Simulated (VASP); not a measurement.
A run of VASP 6.6.1 is set up as follows.

File INCAR:

```
  PREC = Accurate
  ENCUT = 520
  EDIFF = 1E-8
  ISMEAR = -1
  SIGMA = 0.08
  LREAL = F
  LASPH = T
  NELM = 120
  ALGO = Normal
  ISIF = 2
  LWAVE = F
  LCHARG = F
  GGA = PE
  LEFG = T
  NBANDS = 15
  GGA_COMPAT = F
```

KPOINTS

```
Automatic mesh
0
Gamma
  12 12 12
```

Contents of POSCAR:

```
YN
1.0
    0.0000000000      2.6910906138      2.6910906138
    2.6910906138      0.0000000000      2.6910906138
    2.6910906138      2.6910906138      0.0000000000
Y N
1 1
Direct
    0.0000000000      0.0000000000      0.0000000000
    0.2500000000      0.2500000000      0.2500000000
```

Potentials or basis: VASP PAW PBE potentials, release 64 (Y_sv, N).

The run is started by

```bash
$ cat potpaw_PBE.64/Y_sv/POTCAR potpaw_PBE.64/N/POTCAR > POTCAR
$ mpirun -np 1 vasp_std > vasp.out
```

(1) Estimate the pressure.

(2) Estimate the band gap on the k mesh.

## Answers

(1) -5.9 GPa.

(2) 1.90 eV, indirect (least direct gap 2.18 eV).

Caveat: without QUAD_EFG the Cq values of the log hold for a quadrupole moment of 1 mb, not for the nuclei.

Time and hardware: the VASP run behind this (2 atoms in its input) took 30 s of wall time on one MPI rank of Intel Xeon Platinum 8488C (Sapphire Rapids). The host was shared, so the time is rough.
